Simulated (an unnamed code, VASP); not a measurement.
# Bi2Se3 in VASP and in the unnamed code

```
CELL_PARAMETERS angstrom
2.23722 1.29166 8.78170
-2.23722 1.29166 8.78170
0.00000 -2.58332 8.78170
ATOMIC_POSITIONS crystal
Bi 0.40080 0.40080 0.40080
Bi 0.59920 0.59920 0.59920
Se 0.00000 0.00000 0.00000
Se 0.21170 0.21170 0.21170
Se 0.78830 0.78830 0.78830
```

Change from the starting cell: strain +0.080 along x and y, -0.080 along z, atoms carried along.

Alike in both runs: task single point; functional PBEsol; k mesh 12 × 12 × 12; occupations gaussian, width 0.03 eV; no spin polarisation.

```csv
,VASP,unnamed code
version,VASP 6.6.1,unnamed code
potentials or method,"VASP PAW PBE potentials, release 64 (Bi_d, Se)","scalar-relativistic, plane waves, PAW"
plane-wave cutoff (eV),520,420
valence electrons in the cell,48,78
```

```tsv
	VASP	unnamed code	unnamed code less VASP
gap on the k mesh at the Fermi level (eV)	none	none	-
pressure (GPa)	-4.5	-4.5	-0.02
traceless stress, the component that is largest in VASP (GPa)	3.47	3.48	+0.010
rms of the force components (eV/Å)	0.075	0.079	+0.0041
```

VASP's potentials were made for PBE, not for PBEsol. Atom by atom the forces differ by 0.004 eV/Å (rms over components). A gap of «none» marks a metal or a gap that the smearing closes. The functional is the same, so the differences come from potentials, cutoffs and numerics. VASP's potentials hold 48 valence electrons a cell and the unnamed code's 78, so a difference there can come from the potentials and not from the codes.

Spin-orbit coupling is off throughout.

Cost of the runs:

|  | VASP | unnamed code |
| --- | --- | --- |
| wall time | not given | 23 s |
| run on | 1 core | 1 thread |
| processor | Intel Xeon 8259CL | AMD EPYC 9R45 (Zen 5) |
| launch command | `mpirun -np 1 vasp_std > vasp.out` | `dft run input.yaml --threads 1 --pin off --max-ram 2560MiB --backend cpu --events-out ev --progress --plain --runs-dir out` |

Each run was timed once on a shared host, so it is rough. A run may also have computed things that aren't shown. The unnamed code was a development build.
